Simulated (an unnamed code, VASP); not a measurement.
CuO in VASP and in the unnamed code

```xyz
4
Lattice="2.3447 -1.7134 0.0000 2.3447 1.7134 0.0000 -0.8606 0.0000 5.0594" Properties=species:S:1:pos:R:3 pbc="T T T"
Cu    1.1723    0.8457    0.0000
Cu    0.7421   -0.8457    2.5297
O     2.0724   -0.2841    1.2836
O     1.6421    0.2841    3.8133
```

Alike in both runs: task single point; functional HSE06; k mesh 5 × 5 × 3; occupations gaussian, width 0.05 eV; no spin polarisation.

|  | VASP | unnamed code |
| --- | --- | --- |
| version | VASP 6.6.1 | unnamed code |
| potentials or method | VASP PAW PBE potentials, release 64 (Cu, O) | PAW, plane waves, scalar-relativistic |
| plane-wave cutoff (eV) | 520 | 420 |
| valence electrons in the cell | 34 | 50 |

|  | VASP | unnamed code | unnamed code less VASP |
| --- | --- | --- | --- |
| pressure (GPa) | 0.6 | 0.0 | -0.63 |
| traceless stress, the component that is largest in VASP (GPa) | -1.72 | -1.53 | +0.182 |
| rms of the force components (eV/Å) | 0.408 | 0.390 | -0.0182 |

Atom by atom the forces differ by 0.027 eV/Å (rms over components). With one functional, cell and mesh, what is left measures potentials, basis and numerics. VASP's potentials hold 34 valence electrons a cell and the unnamed code's 50, so a difference there can come from the potentials and not from the codes. The unnamed code's warnings: filled band counts differ across k points, stress exchange threshold loose, stress scf threshold loose.

The k mesh is coarse, so the values compare programs but aren't converged.

Cost of the runs:

|  | VASP | unnamed code |
| --- | --- | --- |
| wall time | not given | 20 s |
| run on | 1 core | 4 threads |
| processor | Intel Xeon Platinum 8259CL (Skylake/Cascade Lake) | Arm Neoverse V1 |
| launch command | `mpirun -np 1 vasp_std > vasp.out` | `dft run input.yaml --threads 4 --pin off --max-ram 10240MiB --backend cpu --events-out ev --progress --plain --runs-dir out` |

Each run was timed once on a host shared with other jobs, which can slow it. A run may also have computed things that aren't shown. The unnamed code was a development build. These times show the scale of the cost.
